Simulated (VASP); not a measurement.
# HfCl2F2 (P-6m2) in VASP: single point with PBE

Aim: the single point of HfCl2F2 with PBE.

All numbers are computed with VASP 6.6.1; they aren't measurements. Logs are shortened: lines on timing, memory, paths and dates and some standing lists are left out, and cuts for length are marked.

## Step 1: The cell of the first run

Symmetry: P-6m2, No. 187, hexagonal system. The conventional cell has a = 4.536 Å, b = 4.536 Å, c = 4.803 Å, α = 90.00°, β = 90.00°, γ = 120.00°. Hf (site symmetry -6m2) has 2 Cl at 2.40 Å and 6 F at 2.83 Å within 3.2 Å. Within 3.6 Å of Cl (site symmetry -6m2) lie 3 Cl at 2.62 Å and 6 F at 2.93 Å and 6 Hf at 3.55 Å. Within 3.2 Å of Cl (site symmetry -6m2) lie 2 Hf at 2.40 Å and 3 Cl at 2.62 Å and 6 F at 2.93 Å. F (site symmetry 3m) has 2 F at 2.16 to 2.64 Å and 3 Hf at 2.83 Å and 6 Cl at 2.93 Å within 3.0 Å.

The cell was generated, and may not be a known phase.

## Step 2: Single point, PBE

Input file INCAR:

```
SYSTEM = HfCl2F2
ALGO = Normal
EDIFF = 1E-7
ENCUT = 520
GGA = PE
ISIF = 2
ISMEAR = 0
LASPH = .True.
LCHARG = .False.
LREAL = .False.
LWAVE = .False.
NBANDS = 27
NELM = 60
PREC = Accurate
SIGMA = 0.1
```

Input file KPOINTS:

```
k-points
0
Gamma
  12 12 6
  0 0 0
```

Input file POSCAR:

```
HfCl2F2
1.0
    4.5355683802      0.0000000000      0.0000000000
   -2.2677841901      3.9279174378      0.0000000000
    0.0000000000      0.0000000000      4.8026255173
Hf Cl F
1 2 2
Direct
    0.6666666667      0.3333333333      0.5000000000
    0.3333333333      0.6666666667      0.0000000000
    0.6666666667      0.3333333333      0.0000000000
    0.0000000000      0.0000000000      0.2750063567
    0.0000000000      0.0000000000      0.7249936433
```

Potentials or basis: VASP PAW PBE potentials, release 64 (Hf_pv, Cl, F).

Run with:

```
> cat potpaw_PBE.64/Hf_pv/POTCAR potpaw_PBE.64/Cl/POTCAR potpaw_PBE.64/F/POTCAR > POTCAR
> mpirun -np 1 vasp_std > vasp.out
```

OUTCAR:

```text
SYSTEM = HfCl2F2
   EDIFF = 1E-7
   ENCUT = 520
   GGA = PE
   ISIF = 2
   ISMEAR = 0
   LASPH = .True.
   LREAL = .False.
   NELM = 60
   PREC = Accurate

 ion  position               nearest neighbor table
   1  0.667  0.333  0.500-   3 2.40   3 2.40   5 2.83   4 2.83   4 2.83   5 2.83   4 2.83   5 2.83

   2  0.333  0.667  0.000-   3 2.62   3 2.62   3 2.62
   3  0.667  0.333  0.000-   1 2.40   1 2.40   2 2.62   2 2.62   2 2.62
   4  0.000  0.000  0.275-   1 2.83   1 2.83   1 2.83
   5  0.000  0.000  0.725-   1 2.83   1 2.83   1 2.83

  LATTYP: Found a hexagonal cell.
 ALAT       =     4.5355683802
 C/A-ratio  =     1.0588806330

  Lattice vectors:

 A1 = (   4.5355683802,   0.0000000000,   0.0000000000)
 A2 = (  -2.2677841901,   3.9279174378,   0.0000000000)
 A3 = (   0.0000000000,   0.0000000000,   4.8026255173)

Analysis of symmetry for initial positions (statically):
=====================================================================
 Subroutine PRICEL returns:
 Original cell was already a primitive cell.

 Routine SETGRP: Setting up the symmetry group for a
 hexagonal supercell.

 Subroutine GETGRP returns: Found 12 space group operations
 (whereof 12 operations were pure point group operations)
 out of a pool of 24 trial point group operations.

The static configuration has the point symmetry D_3h.

Analysis of symmetry for dynamics (positions and initial velocities):
=====================================================================
 Subroutine PRICEL returns:
 Original cell was already a primitive cell.

 Routine SETGRP: Setting up the symmetry group for a
 hexagonal supercell.

 Subroutine GETGRP returns: Found 12 space group operations
 (whereof 12 operations were pure point group operations)
 out of a pool of 24 trial point group operations.

The dynamic configuration has the point symmetry D_3h.

 Subroutine INISYM returns: Found 12 space group operations
 (whereof 12 operations are pure point group operations),
 and found     1 'primitive' translations

----------------------------------------------------------------------------------------

                                     Primitive cell

  volume of cell :      85.5604

  direct lattice vectors                    reciprocal lattice vectors
     4.535568380  0.000000000  0.000000000     0.220479533  0.127293918  0.000000000
    -2.267784190  3.927917438  0.000000000     0.000000000  0.254587836  0.000000000
     0.000000000  0.000000000  4.802625517     0.000000000  0.000000000  0.208219441

  length of vectors
     4.535568380  4.535568380  4.802625517     0.254587836  0.254587836  0.208219441

  position of ions in fractional coordinates (direct lattice)
     0.666666667  0.333333333  0.500000000
     0.333333333  0.666666667  0.000000000
     0.666666667  0.333333333  0.000000000
     0.000000000  0.000000000  0.275006357
     0.000000000  0.000000000  0.724993643

  ion indices of the primitive-cell ions
   primitive index   ion index
                 1           1
                 2           2
                 3           3
                 4           4
                 5           5

----------------------------------------------------------------------------------------

 KPOINTS: k-points

Automatic generation of k-mesh.
 Grid dimensions read from file:
 generate k-points for:   12   12    6

 Generating k-lattice:

  Cartesian coordinates                     Fractional coordinates (reciprocal lattice)
     0.018373294  0.010607826  0.000000000     0.083333333  0.000000000  0.000000000
     0.000000000  0.021215653  0.000000000     0.000000000  0.083333333  0.000000000
     0.000000000  0.000000000  0.034703240     0.000000000  0.000000000  0.166666667

  Length of vectors
     0.021215653  0.021215653  0.034703240

  Shift w.r.t. Gamma in fractional coordinates (k-lattice)
     0.000000000  0.000000000  0.000000000

 Subroutine IBZKPT returns following result:
 ===========================================

 Found     76 irreducible k-points:

 Following reciprocal coordinates:
            Coordinates               Weight
  0.000000  0.000000  0.000000      1.000000
  0.083333  0.000000  0.000000      6.000000
  0.166667  0.000000  0.000000      6.000000
  0.250000  0.000000  0.000000      6.000000
  0.333333  0.000000  0.000000      6.000000
  0.416667  0.000000  0.000000      6.000000
[... 16 lines left out ...]
  0.250000  0.000000  0.166667     12.000000
  0.333333  0.000000  0.166667     12.000000
 [... further k-points ...]
   k-points           NKPTS =     76   k-points in BZ     NKDIM =     76   number of bands    NBANDS=     27
   number of dos      NEDOS =    301   number of ions     NIONS =      5
   total plane-waves  NPLWV =  46656
   dimension x,y,z NGX =    36 NGY =   36 NGZ =   36
   dimension x,y,z NGXF=    72 NGYF=   72 NGZF=   72
   ions per type =               1   2   2
   NGX,Y,Z   is equivalent  to a cutoff of  13.20, 13.20, 12.46 a.u.
   NGXF,Y,Z  is equivalent  to a cutoff of  26.39, 26.39, 24.92 a.u.
 SYSTEM =  HfCl2F2
   PREC   = accura    normal or accurate (medium, high low for compatibility)
   ISTART =      0    job   : 0-new  1-cont  2-samecut
   ICHARG =      2    charge: 1-file 2-atom 10-const
   ISPIN  =      1    spin polarized calculation?
   LNONCOLLINEAR =      F non collinear calculations
   LSORBIT =      F    spin-orbit coupling
   LASPH  =      T    aspherical Exc in radial PAW
   ENCUT  =  520.0 eV  38.22 Ry    6.18 a.u.   8.43  8.43  8.93*2*pi/ulx,y,z
   NELM   =     60;   NELMIN=  2; NELMDL= -5     # of ELM steps
   EDIFF  = 0.1E-06   stopping-criterion for ELM
   LREAL  =      F    real-space projection
   EDIFFG = 0.1E-05   stopping-criterion for IOM
   NSW    =      0    number of steps for IOM
   IBRION =     -1    ionic relax: 0-MD 1-quasi-New 2-CG
   NFREE  =      0    steps in history (QN), initial steepest desc. (CG)
   ISIF   =      2    stress and relaxation
   ISYM   =      2    0-nonsym 1-usesym 2-fastsym
   POTIM  = 0.5000    time-step for ionic-motion
   TEBEG  =    0.0;   TEEND  =   0.0 temperature during run
   PSTRESS=    0.0 pullay stress
   NELECT =      38.0000    total number of electrons
   NUPDOWN=      -1.0000    fix difference up-down
   EMIN   =  10.00;   EMAX   =-10.00  energy-range for DOS
   EFERMI =   0.00;   METHOD = LEGACY
   ISMEAR =     0;   SIGMA  =   0.10  broadening in eV -4-tet -1-fermi 0-gaus
   EFERMI_NEDOS =   21; number of points for ismear=-14 and -15
   IALGO  =     38    algorithm
   IMIX   =      4    mixing-type and parameters
     AMIX     =   0.40;   BMIX     =  1.00
     AMIX_MAG =   1.60;   BMIX_MAG =  1.00
  volume/ion in A,a.u.               =      17.11       115.48
  Fermi-wavevector in a.u.,A,eV,Ry     =   1.249046  2.360355 21.226666  1.560116
  Thomas-Fermi vector in A             =   2.383105
   LORBIT       =      0    0 simple, 1 ext, 2 COOP (PROOUT), +10 PAW based schemes
   GGA     = PE    functional components
   LHFCALC =     F    Hartree Fock is set to
   AEXX    =    0.0000 exact exchange contribution
   IVDW    =     0    specifies the selected vdW correction
   LEPSILON=     F    determine dielectric tensor
   LRPA    =     F    only Hartree local field effects (RPA)
 non-spin polarized calculation
 Gauss-broadening in eV      SIGMA  =   0.10
  energy-cutoff  :      520.00
  volume of cell :       85.56
 maximum number of plane-waves:      2346
 NGX is ok and might be reduce to    36

 number of electron      37.9999998 magnetization

 Free energy of the ion-electron system (eV)
  ---------------------------------------------------
  ext. energy  EPLUGINS =         0.00000000
  ---------------------------------------------------
  free energy    TOTEN  =       -20.80654358 eV

  energy without entropy =      -20.79917797  energy(sigma->0) =      -20.80286078

 E-fermi :   3.5115     XC(G=0):  -9.9138

 val. band max:        3.5088429710   @ k =   0.2500   0.2500   0.0000
 cond. band min:       3.5123566977   @ k =   0.3333   0.2500   0.5000
 fundamental gap:      0.0035137267
 Fermi energy:         3.5114663776

 k-point     1 :       0.0000    0.0000    0.0000
  band No.  band energies     occupation
      1     -30.4257      2.00000
      2     -30.4257      2.00000
      3     -30.2375      2.00000
      4     -18.7099      2.00000
      5     -17.7640      2.00000
      6     -13.8560      2.00000
[... 19 lines left out ...]
     26      12.7665      0.00000
     27      13.0181      0.00000

 k-point     2 :       0.0833    0.0000    0.0000
  band No.  band energies     occupation
      1     -30.4263      2.00000
      2     -30.4258      2.00000
      3     -30.2374      2.00000
      4     -18.7068      2.00000
      5     -17.7642      2.00000
      6     -13.8406      2.00000
[... 19 lines left out ...]
     26      12.1598      0.00000
     27      12.8717      0.00000

 k-point     3 :       0.1667    0.0000    0.0000
  band No.  band energies     occupation
      1     -30.4279      2.00000
      2     -30.4262      2.00000
      3     -30.2371      2.00000
      4     -18.6977      2.00000
      5     -17.7646      2.00000
      6     -13.7965      2.00000
[... 19 lines left out ...]
     26      11.0751      0.00000
     27      12.7460      0.00000

 k-point     4 :       0.2500    0.0000    0.0000
  band No.  band energies     occupation
      1     -30.4302      2.00000
      2     -30.4267      2.00000
      3     -30.2368      2.00000
      4     -18.6852      2.00000
      5     -17.7650      2.00000
      6     -13.7306      2.00000
[... 19 lines left out ...]
     26      10.0127      0.00000
     27      12.4938      0.00000

 k-point     5 :       0.3333    0.0000    0.0000
  band No.  band energies     occupation
      1     -30.4324      2.00000
      2     -30.4271      2.00000
      3     -30.2364      2.00000
      4     -18.6729      2.00000
      5     -17.7655      2.00000
      6     -13.6570      2.00000
[... 19 lines left out ...]
     26       9.0548      0.00000
     27      12.2579      0.00000

 k-point     6 :       0.4167    0.0000    0.0000
  band No.  band energies     occupation
      1     -30.4340      2.00000
      2     -30.4275      2.00000
      3     -30.2362      2.00000
      4     -18.6640      2.00000
      5     -17.7659      2.00000
      6     -13.5968      2.00000
[... 444 lines left out ...]
      1     -30.4262      2.00000
      2     -30.4258      2.00000
      3     -30.2428      2.00000
      4     -18.6714      2.00000
      5     -17.8074      2.00000
      6     -13.7353      2.00000
[... 19 lines left out ...]
     26      11.6669      0.00000
     27      11.9866      0.00000

 k-point    22 :       0.1667    0.0000    0.1667
  band No.  band energies     occupation
      1     -30.4278      2.00000
      2     -30.4261      2.00000
      3     -30.2425      2.00000
      4     -18.6631      2.00000
      5     -17.8071      2.00000
      6     -13.6894      2.00000
[... 19 lines left out ...]
     26      10.9075      0.00000
     27      11.8846      0.00000

 k-point    23 :       0.2500    0.0000    0.1667
  band No.  band energies     occupation
      1     -30.4301      2.00000
      2     -30.4266      2.00000
      3     -30.2421      2.00000
      4     -18.6519      2.00000
      5     -17.8064      2.00000
      6     -13.6207      2.00000
[... 19 lines left out ...]
     26      10.0298      0.00000
     27      11.7445      0.00000

 k-point    24 :       0.3333    0.0000    0.1667
  band No.  band energies     occupation
      1     -30.4323      2.00000
      2     -30.4270      2.00000
      3     -30.2418      2.00000
      4     -18.6406      2.00000
      5     -17.8056      2.00000
      6     -13.5434      2.00000
[... 19 lines left out ...]
     26       9.1692      0.00000
     27      11.6040      0.00000

 [... further k-points ...]
[... 5 lines left out ...]
  --------------------------------------------------------------------------------------
  -------------------------------------------------------------------------------------
  Total       -0.2236864     -0.2236864     -0.5535327      0.0000000      0.0000000      0.0000000
  in kB       -4.1886822     -4.1886822    -10.3652802      0.0000000      0.0000000      0.0000000
  external PRESSURE =      -6.2475482 kB  Pullay stress =       0.0000000 kB

 VOLUME and BASIS-vectors are now :
 -----------------------------------------------------------------------------
  energy-cutoff  :      520.00
  volume of cell :       85.56
      direct lattice vectors                 reciprocal lattice vectors
     4.535568380  0.000000000  0.000000000     0.220479533  0.127293918  0.000000000
    -2.267784190  3.927917438  0.000000000     0.000000000  0.254587836  0.000000000
     0.000000000  0.000000000  4.802625517     0.000000000  0.000000000  0.208219441

 POSITION                                       TOTAL-FORCE (eV/Angst)
 -----------------------------------------------------------------------------------
      2.26778      1.30931      2.40131         0.000000      0.000000      0.000000
     -0.00000      2.61861      0.00000        -0.000000     -0.000000      0.000000
      2.26778      1.30931      0.00000        -0.000000     -0.000000      0.000000
      0.00000      0.00000      1.32075         0.000000      0.000000      0.002187
      0.00000      0.00000      3.48187         0.000000      0.000000     -0.002187
 -----------------------------------------------------------------------------------
    total drift:                               -0.000000      0.000000      0.000000

  FREE ENERGIE OF THE ION-ELECTRON SYSTEM (eV)
  ---------------------------------------------------
  free  energy   TOTEN  =       -20.8065435799 eV

  energy  without entropy=      -20.7991779746  energy(sigma->0) =      -20.80286078
```

Wall time 3.9 min (1 thread of AMD EPYC 7R13 (Zen 3), shared host); peak memory 0.28 GiB.

What came out:

```
Free energy            : -20.8065 eV
Pressure               : -0.6 GPa
Band gap on the k mesh : zero (bands 19 and 20 overlap by 0.45 eV)
```

Forces in eV/Å, atoms in the order of the input:
```
Hf   0.000  0.000  0.000
Cl   0.000  0.000  0.000
Cl   0.000  0.000  0.000
F    0.000  0.000  0.002
F    0.000  0.000 -0.002
```

Caveat: spin-orbit coupling is left out, which moves the levels of the heavy elements.
